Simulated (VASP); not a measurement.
Here is a VASP 6.6.1 calculation.

POSCAR

```
Os
1.0
    2.7388710518      0.0000000029      0.0000000000
   -1.3694355284      2.3719319071      0.0000000000
    0.0000000000      0.0000000000      4.3201377592
Os
2
Direct
    0.3333333333      0.6666666667      0.2500000000
    0.6666666667      0.3333333333      0.7500000000
```

Contents of INCAR.step1:

```
SYSTEM = Os
PREC     = Accurate       ! precision mode
ENCUT    = 520            ! plane-wave cutoff, eV
ISMEAR   = -1             ! smearing method
SIGMA    = 0.15           ! smearing width, eV
LREAL    = .False.        ! projectors in reciprocal space
LASPH    = .True.         ! aspherical terms in the spheres
NELM     = 60             ! most SCF steps
NBANDS   = 15             ! bands
GGA      = PE             ! functional
ALGO     = Normal         ! electronic algorithm
EDIFF    = 1E-4           ! SCF threshold, eV
LWAVE    = .True.         ! write WAVECAR
LCHARG   = .False.        ! write CHGCAR
```

The input INCAR.step2:

```
SYSTEM = Os
PREC     = Accurate       ! precision mode
ENCUT    = 520            ! plane-wave cutoff, eV
EDIFF    = 1E-6           ! SCF threshold, eV
ISMEAR   = -1             ! smearing method
SIGMA    = 0.15           ! smearing width, eV
LREAL    = .False.        ! projectors in reciprocal space
LASPH    = .True.         ! aspherical terms in the spheres
NELM     = 60             ! most SCF steps
ALGO     = Normal         ! electronic algorithm
ISIF     = 2              ! what is computed and relaxed
LWAVE    = .False.        ! write WAVECAR
LCHARG   = .False.        ! write CHGCAR
METAGGA  = R2SCAN         ! meta-GGA
LMIXTAU  = .True.       
NBANDS   = 15             ! bands
ISTART   = 1
```

File KPOINTS:

```
Automatic mesh
0
Gamma
  24 24 14
  0 0 0
```

Potentials or basis: VASP PAW PBE potentials, release 64 (Os).

Command:

```sh
$ cat potpaw_PBE.64/Os/POTCAR > POTCAR
$ cp INCAR.step1 INCAR
$ mpirun -np 1 vasp_std > vasp.out
$ cp INCAR.step2 INCAR
$ mpirun -np 1 vasp_std > vasp.out
```

Question: Estimate the pressure.

Answer: 0.7 GPa.

Question: Predict the band gap on the k mesh.

Answer: Zero (bands 8 and 9 overlap by 4.01 eV).

Caveat: the PAW data sets were made with another functional, which shifts forces and pressure a little; spin-orbit coupling is left out, which moves the levels of the heavy elements.

The r2SCAN single point behind this (2 atoms in its input) needed 3.4 min (wall time) on one MPI rank of Intel Xeon 6975P-C (Granite Rapids). The host was shared with other jobs, which can slow a run.
